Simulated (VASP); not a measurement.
**PdSeO: single point with PBE**

The system is PdSeO, a slab with vacuum.

```xyz
3
Lattice="3.1713 0.0000 0.0000 -1.5856 2.7464 0.0000 0.0000 0.0000 29.7665" Properties=species:S:1:pos:R:3 pbc="T T T"
Pd    0.0000    1.8309    9.2302
O     1.5856    0.9155   10.3095
Se    1.5856    0.9155    7.4603
```

```yaml
Program: VASP 6.6.1
Task: single point
Functional: PBE
Potentials_or_basis: VASP PAW PBE potentials, release 64 (Pd, O, Se)
Cutoff: 520 eV
k_mesh: 12 × 12 × 1
Occupations: fermi-dirac, width 0.02 eV
Spin: no spin polarisation
```

```
Largest force          : 0.336 eV/Å
Band gap on the k mesh : zero (bands 11 and 12 overlap by 0.25 eV)
```

Forces in eV/Å, atoms in the order of the input:
```
Pd   0.000  0.000  0.121
O    0.000  0.000  0.214
Se   0.000  0.000 -0.336
```

Levels at points of the mesh, in eV from the Fermi level:
```tsv
k point	band 7	band 8	band 9	band 10	band 11	band 12	band 13	band 14	band 15	band 16
(0.00, 0.00, 0.00)	-3.52	-3.52	-0.91	0.19	0.19	1.77	1.77	3.57	4.68	5.12
(0.50, 0.00, 0.00)	-3.33	-2.80	-2.12	-1.31	-1.08	0.43	1.19	4.92	6.60	8.33
```

Wall time 100 s on 1 thread of Intel(R) Xeon(R) Platinum 8488C (Sapphire Rapids), on a shared host, peak memory 0.41 GiB.
